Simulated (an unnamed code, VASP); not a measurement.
# One calculation of BeCdS4, two programs

```
Be Cd S
1.0
     5.57138    0.00000    0.00000
     0.00000    5.57138    0.00000
     0.00000    0.00000    3.85536
Be Cd S
1 1 4
Direct
  0.00000 0.00000 0.00000
  0.50000 0.50000 0.50000
  0.13005 0.63686 0.00000
  0.86995 0.36314 0.00000
  0.36314 0.13005 0.00000
  0.63686 0.86995 0.00000
```

Alike in both runs: functional PBE; k mesh 6 × 6 × 8; occupations gaussian, width 0.1 eV; no spin polarisation.

The unnamed code relaxed the structure, and its values are those at the end. VASP's run is a single point on that final structure, the one shown.

|  | VASP | unnamed code |
| --- | --- | --- |
| version | VASP 6.6.1 | unnamed code |
| potentials or method | VASP PAW PBE potentials, release 64 (Be, Cd_sv_GW, S) | scalar-relativistic, plane waves, PAW |
| plane-wave cutoff (eV) | 630 | 420 |
| valence electrons in the cell | 46 | 46 |

|  | VASP | unnamed code | unnamed code less VASP |
| --- | --- | --- | --- |
| gap on the k mesh at the Fermi level (eV) | none | none | - |
| pressure (GPa) | -0.2 | 0.0 | +0.22 |
| rms of the force components (eV/Å) | 0.048 | 0.000 | -0.0481 |

A gap of «none» marks a metal or a gap that the smearing closes.

Run times:

- unnamed code: 69 s of wall time on 1 thread of an Arm Neoverse V2, started by `dft run input.yaml --threads 1 --pin off --max-ram 2560MiB --backend cpu --events-out ev --progress --plain --runs-dir out`.

Each run was timed once on a shared host, so it is rough. The unnamed code's time covers its whole relaxation, of 6 steps. The unnamed code was a development build. These times show the scale of the cost.
